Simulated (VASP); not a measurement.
Si3N2, 5 atoms in the cell. The structure is cubic, space group Pm-3m (No. 221). Conventional cell: a = 4.050 Å, b = 4.050 Å, c = 4.050 Å, α = 90.00°, β = 90.00°, γ = 90.00°. Si (site symmetry 4/mmm) has 2 N at 2.02 Å within 2.7 Å. Within 2.7 Å of N (site symmetry m-3m) lie 6 Si at 2.02 Å. N (site symmetry m-3m) has 12 Si at 2.86 Å and 8 N at 3.51 Å within 3.8 Å. The cell was generated, and may not be a known phase.

```yaml
Program: VASP 6.6.1
Task: single point
Functional: PBE
Potentials_or_basis: VASP PAW PBE potentials, release 64 (Si, N)
Cutoff: 600 eV
k_mesh: 4 × 4 × 4
Occupations: gaussian, width 0.1 eV
Spin: no spin polarisation
Dipole_correction: no
Further_INCAR_settings: ALGO = Normal; EDIFF = 1e-06; NBANDS = 19
```

Potentials or basis: VASP PAW PBE potentials, release 64 (Si, N).

Command:

```sh
$ cat potpaw_PBE.64/Si/POTCAR potpaw_PBE.64/N/POTCAR > POTCAR
$ mpirun -np 1 vasp_std > vasp.out
```

Hardware: 1 thread of Intel Xeon 8481C, with other jobs on the host.

Task: How long does it take, and how much memory?

Result: It took 14 s on 1 thread of Intel Xeon 8481C (shared host), peak memory 0.17 GiB. Counts: scf iterations 15, k points 10.
